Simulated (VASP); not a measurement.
# MgSi7O15 (a cell with a defect) in VASP: further runs

The runs below take MgSi7O15 (a cell with a defect) through single point, with PBE.

Program: VASP 6.6.1. These are calculated values, not measurements. Logs are shortened: lines on timing, memory, paths and dates and some standing lists are left out, and cuts for length are marked.

**1. The cell of the first run**

The cell holds a defect, 23 atoms: a = 8.726 Å, b = 8.726 Å, c = 7.186 Å, α = 65.69°, β = 65.69°, γ = 48.63°.

**2. Single point, PBE**

File INCAR:

```
SYSTEM = MgSi7O15
PREC = Accurate
ENCUT = 520
EDIFF = 1E-6
ISMEAR = -1
SIGMA = 0.01
LREAL = .False.
LASPH = .True.
NELM = 120
ALGO = Normal
ISIF = 2
LWAVE = .False.
LCHARG = .False.
GGA = PE
NBANDS = 77
GGA_COMPAT = .False.
```

File KPOINTS:

```
Automatic mesh
0
Gamma
  1 1 1
  0.25 0.25 0.25
```

File POSCAR:

```
MgSi7O15
1.0
    0.0000000000      5.0813926900      7.0944098900
    5.0813926900      0.0000000000      7.0944098900
    5.0813926900      5.0813926900      0.0000000000
Si Mg O
7 1 15
Direct
    0.2435804275      0.2440460029      0.4406915719
    0.7566274722      0.7337855728      0.9580176286
    0.0335844709      0.7002240271      0.1602504146
    0.6842721950      0.0324110889      0.5083604108
    0.4101700896      0.8412187007      0.3534623385
    0.9494024877      0.3082575654      0.8869358634
    0.0119313024     -0.0008619849      0.3067860960
    0.4806201166      0.6040334977      0.8252827929
    0.1316225707      0.2154356417      0.6822272440
    0.5502353163      0.7645159342      0.1286374341
    0.9016609099      0.8805744440      0.3214620441
    0.4695303681      0.1864996493      0.4308918433
    0.8561002774      0.7922205690      1.0420886304
    0.2146910306      0.8253506282      0.4088409863
    0.7323886631      0.3645557081      0.9038063226
    0.0604140583      0.1178318322      0.0818196270
    0.5298285654      0.7149666237      0.5379901283
    0.2948949164      0.0946868635      0.3120789432
    0.9319847483      0.5030998217      0.9049811943
    0.2224220365      0.7053603114      1.0160410044
    0.7951253458      0.1422922060      0.4681708485
    0.0910480838      0.4841152728      0.3261172067
    0.6768513137      0.8955670049      0.7386819473
```

Potentials or basis: VASP PAW PBE potentials, release 64 (Si, Mg, O).

Started as:

```sh
> cat potpaw_PBE.64/Si/POTCAR potpaw_PBE.64/Mg/POTCAR potpaw_PBE.64/O/POTCAR > POTCAR
> mpirun -np 1 vasp_std > vasp.out
```

OUTCAR:

```text
SYSTEM = MgSi7O15
   PREC = Accurate
   ENCUT = 520
   EDIFF = 1E-6
   ISMEAR = -1
   LREAL = .False.
   LASPH = .True.
   NELM = 120
   ISIF = 2
   GGA = PE

 ion  position               nearest neighbor table
   1  0.244  0.244  0.441-   9 1.61  18 1.62  22 1.62  12 1.66   5 3.03   4 3.14
   2  0.757  0.734  0.958-  19 1.62  10 1.62  13 1.63  23 1.65   5 3.08   6 3.08   3 3.11
   3  0.034  0.700  0.160-  20 1.56  22 1.62  13 1.63  11 1.78   7 3.07   2 3.11   8 3.36
   4  0.684  0.032  0.508-  12 1.59  23 1.60  21 1.65  11 1.79   7 2.49   1 3.14
   5  0.410  0.841  0.353-  17 1.57  10 1.65  18 1.66  14 1.67   7 2.89   1 3.03   2 3.08   8 3.23

   6  0.949  0.308  0.887-  15 1.57   9 1.64  16 1.65  19 1.66   7 3.06   2 3.08   8 3.19
   7  0.012  0.999  0.307-  16 1.58  14 1.60  21 1.66  11 1.77   4 2.49   5 2.89   6 3.06   3 3.07

   8  0.481  0.604  0.825-  15 1.87  17 1.89  20 1.89   6 3.19   5 3.23   3 3.36
   9  0.132  0.215  0.682-   1 1.61   6 1.64
  10  0.550  0.765  0.129-   2 1.62   5 1.65
  11  0.902  0.881  0.321-   7 1.77   3 1.78   4 1.79
  12  0.470  0.186  0.431-   4 1.59   1 1.66
  13  0.856  0.792  0.042-   3 1.63   2 1.63
  14  0.215  0.825  0.409-   7 1.60   5 1.67
  15  0.732  0.365  0.904-   6 1.57   8 1.87
  16  0.060  0.118  0.082-   7 1.58   6 1.65
  17  0.530  0.715  0.538-   5 1.57   8 1.89
  18  0.295  0.095  0.312-   1 1.62   5 1.66
  19  0.932  0.503  0.905-   2 1.62   6 1.66
  20  0.222  0.705  0.016-   3 1.56   8 1.89
  21  0.795  0.142  0.468-   4 1.65   7 1.66
  22  0.091  0.484  0.326-   3 1.62   1 1.62
  23  0.677  0.896  0.739-   4 1.60   2 1.65

  LATTYP: Found a body centered tetragonal cell.
 ALAT       =     7.1861744579
 C/A-ratio  =     1.9744608015

  Lattice vectors:

 A1 = (  -5.0813926900,   0.0000000000,   7.0944098900)
 A2 = (   5.0813926900,   0.0000000000,   7.0944098900)
 A3 = (   0.0000000000,   5.0813926900,  -7.0944098900)

Analysis of symmetry for initial positions (statically):
=====================================================================
 Subroutine PRICEL returns:
 Original cell was already a primitive cell.

 Routine SETGRP: Setting up the symmetry group for a
 body centered tetragonal supercell.

 Subroutine GETGRP returns: Found  1 space group operations
 (whereof  1 operations were pure point group operations)
 out of a pool of 16 trial point group operations.

The static configuration has the point symmetry C_1 .

Analysis of symmetry for dynamics (positions and initial velocities):
=====================================================================
 Subroutine PRICEL returns:
 Original cell was already a primitive cell.

 Routine SETGRP: Setting up the symmetry group for a
 body centered tetragonal supercell.

 Subroutine GETGRP returns: Found  1 space group operations
 (whereof  1 operations were pure point group operations)
 out of a pool of 16 trial point group operations.

The dynamic configuration has the point symmetry C_1 .

 Subroutine INISYM returns: Found  1 space group operations
 (whereof  1 operations are pure point group operations),
 and found     1 'primitive' translations

----------------------------------------------------------------------------------------

                                     Primitive cell

  volume of cell :     366.3632

  direct lattice vectors                    reciprocal lattice vectors
     0.000000000  5.081392690  7.094409890    -0.098398221  0.098398221  0.070478025
     5.081392690  0.000000000  7.094409890     0.098398221 -0.098398221  0.070478025
     5.081392690  5.081392690  0.000000000     0.098398221  0.098398221 -0.070478025

  length of vectors
     8.726465685  8.726465685  7.186174458     0.155985806  0.155985806  0.155985806

  position of ions in fractional coordinates (direct lattice)
     0.243580427  0.244046003  0.440691572
     0.756627472  0.733785573  0.958017629
     0.033584471  0.700224027  0.160250415
     0.684272195  0.032411089  0.508360411
     0.410170090  0.841218701  0.353462339
     0.949402488  0.308257565  0.886935863
[... 15 lines left out ...]
     0.091048084  0.484115273  0.326117207
     0.676851314  0.895567005  0.738681947

  ion indices of the primitive-cell ions
   primitive index   ion index
                 1           1
                 2           2
                 3           3
                 4           4
                 5           5
                 6           6
[... 15 lines left out ...]
                22          22
                23          23

----------------------------------------------------------------------------------------

 KPOINTS: Automatic mesh

Automatic generation of k-mesh.
 Grid dimensions read from file:
 generate k-points for:    1    1    1

 Generating k-lattice:

  Cartesian coordinates                     Fractional coordinates (reciprocal lattice)
    -0.098398221  0.098398221  0.070478025     1.000000000  0.000000000  0.000000000
     0.098398221 -0.098398221  0.070478025     0.000000000  1.000000000  0.000000000
     0.098398221  0.098398221 -0.070478025    -0.000000000 -0.000000000  1.000000000

  Length of vectors
     0.155985806  0.155985806  0.155985806

  Shift w.r.t. Gamma in fractional coordinates (k-lattice)
     0.250000000  0.250000000  0.250000000

 Subroutine IBZKPT returns following result:
 ===========================================

 Found      4 irreducible k-points:

 Following reciprocal coordinates:
            Coordinates               Weight
  0.250000  0.250000  0.250000      2.000000
  0.250000 -0.000000  0.000000      2.000000
 -0.000000 -0.000000 -0.250000      2.000000
 -0.000000  0.250000  0.000000      2.000000
   k-points           NKPTS =      4   k-points in BZ     NKDIM =      4   number of bands    NBANDS=     77
   number of dos      NEDOS =    301   number of ions     NIONS =     23
   total plane-waves  NPLWV = 264600
   dimension x,y,z NGX =    70 NGY =   70 NGZ =   54
   dimension x,y,z NGXF=   140 NGYF=  140 NGZF=  108
   ions per type =               7   1  15
   NGX,Y,Z   is equivalent  to a cutoff of  13.34, 13.34, 12.49 a.u.
   NGXF,Y,Z  is equivalent  to a cutoff of  26.67, 26.67, 24.98 a.u.
 SYSTEM =  MgSi7O15
   PREC   = accura    normal or accurate (medium, high low for compatibility)
   ISTART =      0    job   : 0-new  1-cont  2-samecut
   ICHARG =      2    charge: 1-file 2-atom 10-const
   ISPIN  =      1    spin polarized calculation?
   LNONCOLLINEAR =      F non collinear calculations
   LSORBIT =      F    spin-orbit coupling
   LASPH  =      T    aspherical Exc in radial PAW
   ENCUT  =  520.0 eV  38.22 Ry    6.18 a.u.  16.23 16.23 13.36*2*pi/ulx,y,z
   NELM   =    120;   NELMIN=  2; NELMDL= -5     # of ELM steps
   EDIFF  = 0.1E-05   stopping-criterion for ELM
   LREAL  =      F    real-space projection
   EDIFFG = 0.1E-04   stopping-criterion for IOM
   NSW    =      0    number of steps for IOM
   IBRION =     -1    ionic relax: 0-MD 1-quasi-New 2-CG
   NFREE  =      0    steps in history (QN), initial steepest desc. (CG)
   ISIF   =      2    stress and relaxation
   ISYM   =      2    0-nonsym 1-usesym 2-fastsym
   POTIM  = 0.5000    time-step for ionic-motion
   TEBEG  =    0.0;   TEEND  =   0.0 temperature during run
   PSTRESS=    0.0 pullay stress
   NELECT =     120.0000    total number of electrons
   NUPDOWN=      -1.0000    fix difference up-down
   EMIN   =  10.00;   EMAX   =-10.00  energy-range for DOS
   EFERMI =   0.00;   METHOD = LEGACY
   ISMEAR =    -1;   SIGMA  =   0.01  broadening in eV -4-tet -1-fermi 0-gaus
   EFERMI_NEDOS =   21; number of points for ismear=-14 and -15
   IALGO  =     38    algorithm
   IMIX   =      4    mixing-type and parameters
     AMIX     =   0.40;   BMIX     =  1.00
     AMIX_MAG =   1.60;   BMIX_MAG =  1.00
  volume/ion in A,a.u.               =      15.93       107.49
  Fermi-wavevector in a.u.,A,eV,Ry     =   1.128491  2.132538 17.326900  1.273491
  Thomas-Fermi vector in A             =   2.265181
   LORBIT       =      0    0 simple, 1 ext, 2 COOP (PROOUT), +10 PAW based schemes
   GGA     = PE    functional components
   LHFCALC =     F    Hartree Fock is set to
   AEXX    =    0.0000 exact exchange contribution
   IVDW    =     0    specifies the selected vdW correction
   LEPSILON=     F    determine dielectric tensor
   LRPA    =     F    only Hartree local field effects (RPA)
 non-spin polarized calculation
  energy-cutoff  :      520.00
  volume of cell :      366.36
 maximum number of plane-waves:      9873
 NGX is ok and might be reduce to    70
   NGX = 33   NGY = 33   NGZ = 27

 number of electron     119.9999995 magnetization

 Free energy of the ion-electron system (eV)
  ---------------------------------------------------
  ext. energy  EPLUGINS =         0.00000000
  ---------------------------------------------------
  free energy    TOTEN  =      -174.71523550 eV

  energy without entropy =     -174.71523550  energy(sigma->0) =     -174.71523550

 E-fermi :   0.2673     XC(G=0):  -7.9128

 val. band max:       -0.0224752329   @ k =  -0.0000   0.2500   0.0000
 cond. band min:       4.6919390207   @ k =  -0.0000   0.2500   0.0000
 fundamental gap:      4.7144142536
 Fermi energy:         0.2673308377

 k-point     1 :       0.2500    0.2500    0.2500
  band No.  band energies     occupation
      1     -20.8313      2.00000
      2     -19.6403      2.00000
      3     -19.4369      2.00000
      4     -19.1696      2.00000
      5     -19.0183      2.00000
      6     -18.7868      2.00000
[... 64 lines left out ...]
     71       8.6289      0.00000
     72       8.8140      0.00000

 k-point     2 :       0.2500   -0.0000    0.0000
  band No.  band energies     occupation
      1     -20.8310      2.00000
      2     -19.6446      2.00000
      3     -19.4195      2.00000
      4     -19.2234      2.00000
      5     -18.9784      2.00000
      6     -18.7838      2.00000
[... 64 lines left out ...]
     71       8.6366      0.00000
     72       8.6940      0.00000

 k-point     3 :      -0.0000   -0.0000   -0.2500
  band No.  band energies     occupation
      1     -20.8313      2.00000
      2     -19.6448      2.00000
      3     -19.4098      2.00000
      4     -19.2249      2.00000
      5     -18.9882      2.00000
      6     -18.7844      2.00000
[... 64 lines left out ...]
     71       8.5792      0.00000
     72       8.7545      0.00000

 k-point     4 :      -0.0000    0.2500    0.0000
  band No.  band energies     occupation
      1     -20.8327      2.00000
      2     -19.6252      2.00000
      3     -19.4335      2.00000
      4     -19.2018      2.00000
      5     -19.0168      2.00000
      6     -18.7794      2.00000
[... 64 lines left out ...]
     71       8.5830      0.00000
     72       8.6930      0.00000
 [bands above 72 left out]

------------------------ aborting loop because EDIFF is reached ----------------------------------------

  FORCE on cell =-STRESS in cart. coord.  units (eV):
  Direction    XX          YY          ZZ          XY          YZ          ZX
  --------------------------------------------------------------------------------------
  -------------------------------------------------------------------------------------
  Total       -3.9762793      2.6026930      3.9730837     -0.6026100      0.6263523      0.9960746
  in kB      -17.3890428     11.3820826     17.3750677     -2.6353308      2.7391603      4.3560278
  external PRESSURE =       3.7893692 kB  Pullay stress =       0.0000000 kB

 VOLUME and BASIS-vectors are now :
 -----------------------------------------------------------------------------
  energy-cutoff  :      520.00
  volume of cell :      366.36
      direct lattice vectors                 reciprocal lattice vectors
     0.000000000  5.081392690  7.094409890    -0.098398221  0.098398221  0.070478025
     5.081392690  0.000000000  7.094409890     0.098398221 -0.098398221  0.070478025
     5.081392690  5.081392690  0.000000000     0.098398221  0.098398221 -0.070478025

 POSITION                                       TOTAL-FORCE (eV/Angst)
 -----------------------------------------------------------------------------------
      3.47942      3.47705      3.45942        -0.001275     -0.013443      0.022948
      8.59672      8.71279     10.57360         0.025203     -0.028103      0.021823
      4.37241      0.98495      5.20594         0.055422     -0.034008     -0.063982
      2.74787      6.06023      5.08444         0.004501     -0.024283     -0.040679
      6.07064      3.88032      8.87787        -0.055873     -0.057394     -0.008113
      6.07325      9.33116      8.92236        -0.048435      0.082381      0.067343
[... 15 lines left out ...]
      4.11711      2.11978      4.08044         0.002773      0.009761      0.017769
      8.30426      7.19288     11.15538         0.003564      0.027752     -0.012644
 -----------------------------------------------------------------------------------
    total drift:                                0.001909      0.001213      0.000065

  FREE ENERGIE OF THE ION-ELECTRON SYSTEM (eV)
  ---------------------------------------------------
  free  energy   TOTEN  =      -174.7152355008 eV

  energy  without entropy=     -174.7152355008  energy(sigma->0) =     -174.71523550
```

Wall time 4.1 min (1 thread of Intel Xeon 8481C, shared host); peak memory 0.59 GiB.

Results:

- Free energy: -174.7152 eV
- Pressure: 0.4 GPa
- Largest force: 0.120 eV/Å
- Band gap on the k mesh: 4.71 eV

Forces in eV/Å, atoms in the order of the input:
```
Si  -0.001 -0.013  0.023
Si   0.025 -0.028  0.022
Si   0.055 -0.034 -0.064
Si   0.005 -0.024 -0.041
Si  -0.056 -0.057 -0.008
Si  -0.048  0.082  0.067
Si  -0.026  0.007  0.002
Mg  -0.006 -0.011 -0.004
O    0.022 -0.008 -0.002
O    0.036  0.019  0.011
O   -0.011 -0.011  0.002
O    0.004 -0.024 -0.034
O   -0.011  0.012 -0.010
O   -0.008  0.017  0.015
O    0.040 -0.069 -0.075
O    0.007 -0.035  0.009
O    0.044  0.104 -0.032
O   -0.020  0.011 -0.013
O   -0.031  0.000 -0.008
O   -0.070  0.023  0.094
O    0.045  0.003  0.038
O    0.003  0.010  0.018
O    0.004  0.028 -0.013
```

**3. Single point, PBE**

File INCAR:

```
SYSTEM = MgSi7O15
ALGO = Normal ; EDIFF = 1E-6
ENCUT = 520 ; GGA = PE
GGA_COMPAT = .FALSE. ; ISIF = 2
ISMEAR = -1 ; LASPH = .TRUE.
LCHARG = .FALSE. ; LREAL = .FALSE.
LWAVE = .FALSE. ; NBANDS = 77
NELM = 120 ; PREC = Accurate
SIGMA = 0.01
```

KPOINTS is that of step 2.

File POSCAR:

```
MgSi7O15
1.0
    0.0000000000      5.0813926900      7.0944098900
    5.0813926900      0.0000000000      7.0944098900
    5.0813926900      5.0813926900      0.0000000000
Si Mg O
7 1 15
Direct
    0.2435805196      0.2440459432      0.4406915318
    0.7566275023      0.7337855361      0.9580175825
    0.0335843900      0.7002240706      0.1602504620
    0.6842722695      0.0324110176      0.5083604141
    0.4101700162      0.8412187727      0.3534623650
    0.9494024815      0.3082575831      0.8869358158
    0.0119312125     -0.0008619338      0.3067861351
    0.4806201773      0.6040333907      0.8252828309
    0.1316224696      0.2154357126      0.6822272468
    0.5502352936      0.7645159183      0.1286374507
    0.9016609394      0.8805743975      0.3214620073
    0.4695303569      0.1864996825      0.4308918854
    0.8561003090      0.7922205776      1.0420885515
    0.2146910638      0.8253506190      0.4088409467
    0.7323885956      0.3645557762      0.9038063429
    0.0604140548      0.1178317782      0.0818195895
    0.5298285615      0.7149665852      0.5379901116
    0.2948949541      0.0946868494      0.3120789973
    0.9319846647      0.5030998819      0.9049812164
    0.2224220198      0.7053602908      1.0160410127
    0.7951252675      0.1422922349      0.4681709175
    0.0910481845      0.4841152277      0.3261171734
    0.6768512413      0.8955670674      0.7386819479
```

Potentials or basis: VASP PAW PBE potentials, release 64 (Si, Mg, O).

Started as:

```sh
> cat potpaw_PBE.64/Si/POTCAR potpaw_PBE.64/Mg/POTCAR potpaw_PBE.64/O/POTCAR > POTCAR
> mpirun -np 1 vasp_std > vasp.out
```

It took 3.2 min on 1 thread of Intel Xeon 8481C, shared host; peak memory 0.59 GiB.

Results (log left out):

* Free energy: -174.7152 eV
* Pressure: 0.4 GPa
* Largest force: 0.120 eV/Å
* Band gap on the k mesh: 4.71 eV

Forces in eV/Å, atoms in the order of the input:
```
Si  -0.001 -0.013  0.023
Si   0.025 -0.028  0.022
Si   0.055 -0.034 -0.064
Si   0.005 -0.024 -0.041
Si  -0.056 -0.057 -0.008
Si  -0.048  0.082  0.067
Si  -0.026  0.007  0.002
Mg  -0.006 -0.011 -0.004
O    0.022 -0.008 -0.002
O    0.036  0.019  0.011
O   -0.011 -0.011  0.002
O    0.004 -0.024 -0.034
O   -0.011  0.012 -0.010
O   -0.008  0.017  0.015
O    0.040 -0.069 -0.075
O    0.007 -0.035  0.009
O    0.044  0.104 -0.032
O   -0.020  0.011 -0.013
O   -0.031  0.000 -0.008
O   -0.070  0.023  0.094
O    0.045  0.003  0.038
O    0.003  0.010  0.018
O    0.004  0.028 -0.013
```

Stress tensor (GPa, compression positive):
```
-1.74 -0.26  0.44
-0.26  1.14  0.27
 0.44  0.27  1.74
```

Levels at points of the mesh, in eV from the valence-band top:
```
           k point  band 58  band 59  band 60  band 61  band 62  band 63
(0.25, 0.25, 0.25)    -0.32    -0.26    -0.01     4.74     6.57     7.06
```
